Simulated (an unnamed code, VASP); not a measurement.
# Two plane-wave programs on WC

The input POSCAR:

```
WC
1.0
   -2.9120947899      0.0000000000      0.0000000000
   -1.4560473949     -2.5219480663      0.0000000000
    0.0000000000      0.0000000000     10.0085998562
W C
3 3
Direct
    0.0000000000      0.0000000000      0.7792706443
    0.0000000000      0.0000000000      0.2125180529
    0.0000000000      0.0000000000      0.4958943486
    0.6666666667      0.6666666667      0.0708299051
    0.6666666667      0.6666666667      0.3542062008
    0.6666666667      0.6666666667      0.6375824964
```

INCAR.step1

```
PREC     = Accurate       # precision mode
ENCUT    = 520            # plane-wave cutoff, eV
ISMEAR   = 0              # smearing method
SIGMA    = 0.15           # smearing width, eV
LREAL    = F              # projectors in reciprocal space
LASPH    = T              # aspherical terms in the spheres
NELM     = 100            # most SCF steps
NBANDS   = 36             # bands
GGA      = PE             # functional
ALGO     = Normal         # electronic algorithm
EDIFF    = 1E-4           # SCF threshold, eV
LWAVE    = T              # write WAVECAR
LCHARG   = F              # write CHGCAR
KPAR     = 4
```

The input INCAR.step2:

```
PREC     = Accurate       # precision mode
ENCUT    = 520            # plane-wave cutoff, eV
EDIFF    = 1E-6           # SCF threshold, eV
ISMEAR   = 0              # smearing method
SIGMA    = 0.15           # smearing width, eV
LREAL    = F              # projectors in reciprocal space
LASPH    = T              # aspherical terms in the spheres
NELM     = 100            # most SCF steps
ALGO     = Normal         # electronic algorithm
ISIF     = 2              # what is computed and relaxed
LWAVE    = F              # write WAVECAR
LCHARG   = F              # write CHGCAR
METAGGA  = R2SCAN         # meta-GGA
LMIXTAU  = T            
NBANDS   = 36             # bands
ISTART   = 1            
KPAR     = 4
```

File KPOINTS:

```
Automatic mesh
0
Gamma
  23 23 7
```

Input for the unnamed code:

```yaml
crystal:
  lattice:
    - [-2.9120947899, 0.0, 0.0]
    - [-1.4560473949, -2.5219480663, 0.0]
    - [0.0, 0.0, 10.0085998562]
  atoms:
    - { symbol: W, position: [0.0, 0.0, 0.7792706443] }
    - { symbol: W, position: [0.0, 0.0, 0.2125180529] }
    - { symbol: W, position: [0.0, 0.0, 0.4958943486] }
    - { symbol: C, position: [0.6666666667, 0.6666666667, 0.0708299051] }
    - { symbol: C, position: [0.6666666667, 0.6666666667, 0.3542062008] }
    - { symbol: C, position: [0.6666666667, 0.6666666667, 0.6375824964] }
basis:
  ecutwfc: 500
kpoints:
  mp_grid: { grid: [23, 23, 7] }
hamiltonian:
  xc: r2scan
scf:
  occupations: { method: gaussian, width: 0.15 }
output:
  forces: true
  stress: true
  eigenvalues: true
```

Alike in both runs: task single point; functional r2SCAN; k mesh 23 × 23 × 7; occupations gaussian, width 0.15 eV; no spin polarisation.

```csv
,VASP,unnamed code
version,VASP 6.6.1,unnamed code
potentials or method,"VASP PAW PBE potentials, release 64 (W_sv, C)","scalar-relativistic, plane waves, PAW"
plane-wave cutoff (eV),520,500
valence electrons in the cell,54,54
```

```csv
,VASP,unnamed code,unnamed code less VASP
gap on the k mesh at the Fermi level (eV),none,none,-
pressure (GPa),-11.0,-12.3,-1.31
"traceless stress, the component that is largest in VASP (GPa)",-14.00,-14.03,-0.032
rms of the force components (eV/Å),1.500,1.500,-0.0001
```

VASP's potentials were made for PBE, not for r2SCAN. Atom by atom the forces differ by 0.023 eV/Å (rms over components). A gap of «none» marks a metal or a gap that the smearing closes.

Spin-orbit coupling is off throughout.

Cost of the runs:

- unnamed code: 30 s of wall time on 2 threads of an AMD EPYC 9R45 (Zen 5), started by `dft run input.yaml --threads 2 --pin off --max-ram 5120MiB --backend cpu --events-out ev --progress --plain --runs-dir out`.

Each time is that of a single run on a shared host, so it is rough. A time includes anything else that the run computed. The unnamed code was a development build.
